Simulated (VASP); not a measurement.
# Al (P6_3/mmc) in VASP: a series of runs, part 2 of 2

VASP 6.6.1. Earlier steps stand in the parts before.

**3. Single point, PBEsol**

INCAR

```
SYSTEM = Al
  ALGO = Normal
  EDIFF = 1E-6
  ENCUT = 500
  GGA = PS
  GGA_COMPAT = .False.
  ISIF = 2
  ISMEAR = -1
  LASPH = .True.
  LCHARG = .False.
  LREAL = .False.
  LWAVE = .False.
  NBANDS = 22
  NELM = 120
  PREC = Accurate
  SIGMA = 0.1
```

KPOINTS

```
k-points
0
Gamma
  4 4 4
  0 0 0
```

POSCAR

```
Al
1.0
    5.6249106039      0.0000005774      0.0000000000
   -2.8124558020      4.8713151883      0.0000000000
    0.0000000000      0.0000000000      4.8668500000
Al
8
Direct
    0.3333333333      0.1666666667      0.7500000000
    0.1666666667      0.3333333333      0.2500000000
    0.3333333333      0.6666666667      0.7500000000
    0.1666666667      0.8333333333      0.2500000000
    0.8333333333      0.1666666667      0.7500000000
    0.6666666667      0.3333333333      0.2500000000
    0.8333333333      0.6666666667      0.7500000000
    0.6666666667      0.8333333333      0.2500000000
```

Potentials or basis: VASP PAW PBE potentials, release 64 (Al).

Started as:

```
cat potpaw_PBE.64/Al/POTCAR > POTCAR
mpirun -np 1 vasp_std > vasp.out
```

OUTCAR:

```text
SYSTEM = Al
   EDIFF = 1E-6
   ENCUT = 500
   GGA = PS
   ISIF = 2
   ISMEAR = -1
   LASPH = .True.
   LREAL = .False.
   NELM = 120
   PREC = Accurate

 ion  position               nearest neighbor table
   1  0.333  0.167  0.750-   5 2.81   5 2.81   7 2.81   7 2.81   3 2.81   3 2.81   2 2.93   2 2.93
                             6 2.93   6 2.93   4 2.93   4 2.93
   2  0.167  0.333  0.250-   6 2.81   6 2.81   8 2.81   8 2.81   4 2.81   4 2.81   1 2.93   1 2.93
                             5 2.93   5 2.93   3 2.93   3 2.93
   3  0.333  0.667  0.750-   7 2.81   7 2.81   5 2.81   5 2.81   1 2.81   1 2.81   4 2.93   4 2.93
                             8 2.93   8 2.93   2 2.93   2 2.93
   4  0.167  0.833  0.250-   8 2.81   8 2.81   6 2.81   6 2.81   2 2.81   2 2.81   3 2.93   3 2.93
                             7 2.93   7 2.93   1 2.93   1 2.93
   5  0.833  0.167  0.750-   1 2.81   1 2.81   3 2.81   3 2.81   7 2.81   7 2.81   6 2.93   6 2.93
                             2 2.93   2 2.93   8 2.93   8 2.93
   6  0.667  0.333  0.250-   2 2.81   2 2.81   4 2.81   4 2.81   8 2.81   8 2.81   5 2.93   5 2.93
                             1 2.93   1 2.93   7 2.93   7 2.93
   7  0.833  0.667  0.750-   3 2.81   3 2.81   1 2.81   1 2.81   5 2.81   5 2.81   8 2.93   8 2.93
[... 210 lines left out ...]
      3       2.8173      2.00000
      4       2.8173      2.00000
      5       2.8173      2.00000
      6       2.9173      2.00000
[... 289 lines left out ...]
     21      12.1996      0.00000
     22      12.1996      0.00000

------------------------ aborting loop because EDIFF is reached ----------------------------------------

  FORCE on cell =-STRESS in cart. coord.  units (eV):
  Direction    XX          YY          ZZ          XY          YZ          ZX
  --------------------------------------------------------------------------------------
  -------------------------------------------------------------------------------------
  Total       -2.1814880     -2.1814880      0.4172824      0.0000000      0.0000000     -0.0000000
  in kB      -26.2091883    -26.2091883      5.0133823      0.0000000      0.0000000     -0.0000000
  external PRESSURE =     -15.8016647 kB  Pullay stress =       0.0000000 kB

 VOLUME and BASIS-vectors are now :
 -----------------------------------------------------------------------------
  energy-cutoff  :      500.00
  volume of cell :      133.36
      direct lattice vectors                 reciprocal lattice vectors
     5.624910604  0.000000577  0.000000000     0.177780593  0.102641697  0.000000000
    -2.812455802  4.871315188  0.000000000    -0.000000021  0.205283358  0.000000000
     0.000000000  0.000000000  4.866850000     0.000000000  0.000000000  0.205471712

 POSITION                                       TOTAL-FORCE (eV/Angst)
 -----------------------------------------------------------------------------------
      1.40623      0.81189      3.65014         0.000000      0.000000     -0.000000
     -0.00000      1.62377      1.21671        -0.000000      0.000000      0.000000
     -0.00000      3.24754      3.65014        -0.000000      0.000000     -0.000000
     -1.40623      4.05943      1.21671        -0.000000     -0.000000     -0.000000
      4.21868      0.81189      3.65014        -0.000000     -0.000000     -0.000000
      2.81246      1.62377      1.21671         0.000000     -0.000000      0.000000
      2.81245      3.24754      3.65014         0.000000      0.000000     -0.000000
      1.40623      4.05943      1.21671         0.000000     -0.000000      0.000000
 -----------------------------------------------------------------------------------
    total drift:                                0.000000     -0.000000      0.000000

  FREE ENERGIE OF THE ION-ELECTRON SYSTEM (eV)
  ---------------------------------------------------
  free  energy   TOTEN  =       -32.1885048869 eV

  energy  without entropy=      -32.0090863104  energy(sigma->0) =      -32.09879560
```

OSZICAR:

```text
N       E                     dE             d eps       ncg     rms          rms(c)
DAV:   1     0.201601762646E+02    0.20160E+02   -0.84171E+03   528   0.851E+02
DAV:   2    -0.305077176881E+02   -0.50668E+02   -0.48044E+02   674   0.113E+02
DAV:   3    -0.324117852476E+02   -0.19041E+01   -0.18603E+01   664   0.181E+01
DAV:   4    -0.324296736049E+02   -0.17888E-01   -0.17858E-01   618   0.209E+00
DAV:   5    -0.324298730452E+02   -0.19944E-03   -0.19940E-03   644   0.242E-01    0.388E+00
DAV:   6    -0.322848018220E+02    0.14507E+00   -0.18688E-02   564   0.605E-01    0.221E+00
DAV:   7    -0.321891037665E+02    0.95698E-01   -0.46005E-02   578   0.914E-01    0.374E-01
DAV:   8    -0.321885168517E+02    0.58691E-03   -0.63894E-04   682   0.125E-01    0.156E-02
DAV:   9    -0.321885099237E+02    0.69280E-05   -0.91999E-06   612   0.142E-02    0.787E-03
DAV:  10    -0.321885055193E+02    0.44044E-05   -0.40209E-07   378   0.288E-03    0.670E-03
DAV:  11    -0.321885048869E+02    0.63240E-06   -0.48639E-08   330   0.122E-03
   1 F= -.32188505E+02 E0= -.32098796E+02  d E =-.179419E+00
```

stdout:

```text
POSCAR found type information on POSCAR Al
 POSCAR found :  1 types and       8 ions
 scaLAPACK will be used
 -----------------------------------------------------------------------------
|                                                                             |
|                                                                             |
|     You enforced a specific xc type in the INCAR file but a different       |
|     I HOPE YOU KNOW WHAT YOU ARE DOING!                                     |
|                                                                             |
 -----------------------------------------------------------------------------

 LDA part: xc-table for (Slater+PW92), standard interpolation
 POSCAR, INCAR and KPOINTS ok, starting setup
 FFT: planning ... GRIDC
 FFT: planning ... GRID_SOFT
 FFT: planning ... GRID
 WAVECAR not read
 entering main loop
```

Wall time 35 s (1 thread of Intel Xeon 8259CL, shared host); peak memory 0.24 GiB.

Results:

| Item | Value |
| --- | --- |
| Free energy | -32.1885 eV |
| Pressure | -1.6 GPa |
| Band gap on the k mesh | zero (bands 12 and 13 overlap by 3.81 eV) |

Stress tensor (GPa, compression positive):
```
-2.62  0.00  0.00
 0.00 -2.62  0.00
 0.00  0.00  0.50
```

Levels at points of the mesh, in eV from the Fermi level:
| k point | band 9 | band 10 | band 11 | band 12 | band 13 | band 14 | band 15 | band 16 | band 17 | band 18 |
| --- | --- | --- | --- | --- | --- | --- | --- | --- | --- | --- |
| (0.00, 0.00, 0.00) | -4.78 | 0.67 | 0.67 | 0.67 | 0.67 | 0.67 | 0.67 | 1.39 | 1.39 | 1.39 |
| (0.50, 0.00, 0.00) | -1.23 | -1.23 | -0.47 | -0.47 | -0.42 | -0.42 | 0.38 | 0.38 | 2.55 | 2.55 |
| (0.00, 0.00, 0.50) | -3.03 | -3.03 | -3.03 | -3.03 | -3.03 | -3.03 | 2.44 | 2.44 | 7.47 | 7.47 |
| (0.50, 0.00, 0.50) | 0.64 | 0.64 | 0.64 | 0.64 | 1.44 | 1.44 | 1.44 | 1.44 | 3.33 | 3.33 |

Caveat: the PAW data sets were made with another functional, which shifts forces and pressure a little.
